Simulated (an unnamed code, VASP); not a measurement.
**Two plane-wave programs on SiF2**

```
Si F
1.0
     4.68107    0.00000    0.00000
     0.00000    4.68107    0.00000
     0.00000    0.00000    5.19716
Si F
2 4
Direct
  0.00000 0.50000 0.02624
  0.50000 0.00000 0.97376
  0.00000 0.00000 0.00000
  0.50000 0.50000 0.00000
  0.00000 0.50000 0.71587
  0.50000 0.00000 0.28413
```

Alike in both runs: task relaxation of cell and atoms; functional PBE; k mesh 6 × 6 × 6; occupations gaussian, width 0.02 eV; no spin polarisation.

|  | VASP | unnamed code |
| --- | --- | --- |
| version | VASP 6.6.1 | unnamed code |
| potentials or method | VASP PAW PBE potentials, release 64 (Si, F) | scalar-relativistic, plane waves, PAW |
| plane-wave cutoff (eV) | 600 | 420 |
| valence electrons in the cell | 36 | 36 |

|  | VASP | unnamed code | unnamed code less VASP |
| --- | --- | --- | --- |
| gap on the k mesh at the Fermi level, each at its own relaxed structure (eV) | 2.29 | 2.28 | -0.013 |
| relaxed volume (Å³/atom) | 18.48 | 19.44 | +0.955 |
| relaxed length of the cell vector where the two differ most in proportion (Å) | 5.078 | 5.296 | +0.2184 |

One of these differences is far larger than is usual between the two programs; its cause wasn't traced.

Run times:

|  | VASP | unnamed code |
| --- | --- | --- |
| wall time | not given | 33 s |
| run on | 1 core | 1 thread |
| processor | AMD EPYC 7R13 | Intel Xeon 6975P-C (Granite Rapids) |
| launch command | `mpirun -np 1 vasp_std > vasp.out` | `dft run input.yaml --threads 1 --pin off --max-ram 2560MiB --backend cpu --events-out ev --progress --plain --runs-dir out` |

Each time is that of a single run on a shared host, so it is rough. The unnamed code's time covers its whole relaxation, of 10 steps. The unnamed code was a development build.
